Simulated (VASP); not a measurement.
Set up this calculation in VASP 6.6.1, as the native input.

```yaml
Task: relaxation of cell and atoms
Functional: PBEsol
Potentials_or_basis: VASP PAW PBE potentials, release 64 (Sr_sv)
Cutoff: 600 eV
k_mesh: 18 × 18 × 18
Occupations: gaussian, width 0.1 eV
Spin: no spin polarisation
Dipole_correction: no
Further_INCAR_settings: ALGO = Fast; EDIFF = 1e-06; IBRION = 2; EDIFFG = -0.01; NSW = 100; ISIF = 3
```

The structure of Sr lies in POSCAR:

```
Sr
1.0
   -2.1377003504      2.1377003504      3.2521992324
    2.1377003504     -2.1377003504      3.2521992324
    2.1377003504      2.1377003504     -3.2521992324
Sr
1
Direct
    0.0000000000      0.0000000000      0.0000000000
```

These files were run (other wordings do the same):

INCAR

```
PREC = Accurate ; ENCUT = 600
EDIFF = 1E-6 ; ISMEAR = 0
SIGMA = 0.1 ; LREAL = False
LASPH = True ; NELM = 80
ALGO = Fast ; ISIF = 3
LWAVE = False ; LCHARG = False
GGA = PS ; IBRION = 2
NSW = 100 ; EDIFFG = -0.01
```

KPOINTS

```
Automatic mesh
0
Gamma
  18 18 18
```

Potentials or basis: VASP PAW PBE potentials, release 64 (Sr_sv).

The run is started by

```sh
$ cat potpaw_PBE.64/Sr_sv/POTCAR > POTCAR
$ mpirun -np 1 vasp_std > vasp.out
```

It gave:

```yaml
Relaxed_volume: 51.92 Å³/atom
Relaxed_cell: a = 4.186 Å, b = 4.186 Å, c = 4.186 Å, α = 119.93°, β = 119.93°, γ = 90.12°
Space_group_after_relaxing_to_0.1_Å: Fm-3m (No. 225)
Energy_gained_by_relaxing: 38.4 meV/atom
Ionic_steps: 13
Pressure_after_relaxing: 0.0 GPa
Band_gap_on_the_k_mesh: zero (filled and empty bands overlap)
```

Caveat: the PAW data sets were made with another functional, which shifts forces and pressure a little.

Run time: 16 min on 1 thread of Intel(R) Xeon(R) 6975P-C (Granite Rapids), with other jobs on the host, peak memory 0.53 GiB.
